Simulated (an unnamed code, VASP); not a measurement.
## Zr in VASP and in the unnamed code

The input INCAR:

```
SYSTEM = Zr
PREC = Accurate ; ENCUT = 500
EDIFF = 1E-6 ; ISMEAR = 0
SIGMA = 0.1 ; LREAL = .FALSE.
LASPH = .TRUE. ; NELM = 120
ALGO = Normal ; ISIF = 2
LWAVE = .FALSE. ; LCHARG = .TRUE.
GGA = PE ; LELF = .TRUE.
LVHAR = .TRUE. ; NBANDS = 12
GGA_COMPAT = .FALSE.
```

Contents of KPOINTS:

```
Automatic mesh
0
G
  15 15 15
  0 0 0
```

File POSCAR:

```
Zr
1.0
   -1.7553742000      1.9001742000      1.7553742000
    1.9001742000     -1.7553742000      1.7553742000
    1.6105742000      1.6105742000     -1.6105742000
Zr
1
Direct
    0.0000000000      0.0000000000      0.0000000000
```

Input for the unnamed code:

```yaml
crystal:
  lattice:
    - [-1.7553742, 1.9001742, 1.7553742]
    - [1.9001742, -1.7553742, 1.7553742]
    - [1.6105742, 1.6105742, -1.6105742]
  atoms:
    - { symbol: Zr, position: [0.0, 0.0, 0.0] }
basis:
  ecutwfc: 420
kpoints:
  mp_grid: { grid: [15, 15, 15] }
hamiltonian:
  xc: pbe
scf:
  occupations: { method: gaussian, width: 0.1 }
output:
  forces: true
  stress: true
  eigenvalues: true
  populations: true
```

Alike in both runs: task single point; functional PBE; k mesh 15 × 15 × 15; occupations gaussian, width 0.1 eV; no spin polarisation.

|  | VASP | unnamed code |
| --- | --- | --- |
| version | VASP 6.6.1 | unnamed code |
| potentials or method | VASP PAW PBE potentials, release 64 (Zr_sv) | scalar-relativistic, plane waves, PAW |
| plane-wave cutoff (eV) | 500 | 420 |
| valence electrons in the cell | 12 | 12 |

|  | VASP | unnamed code | unnamed code less VASP |
| --- | --- | --- | --- |
| gap on the k mesh at the Fermi level (eV) | none | none | - |
| pressure (GPa) | 6.3 | 6.2 | -0.09 |
| traceless stress, the component that is largest in VASP (GPa) | 1.80 | 1.76 | -0.041 |

A gap of «none» marks a metal or a gap that the smearing closes.

Run times:

|  | VASP | unnamed code |
| --- | --- | --- |
| wall time | not given | 2.7 s |
| run on | 1 core | 1 thread |
| processor | Intel Xeon 8259CL | not recorded |
| launch command | `mpirun -np 1 vasp_std > vasp.out` | `dft run input.yaml --threads 1 --pin off --max-ram 1331MiB --backend cpu --events-out ev --progress --plain --runs-dir out` |

Each time is that of a single run on a host shared with other jobs, which can slow it. A run may also have computed things that aren't shown. The unnamed code was a development build. These times show the scale of the cost.
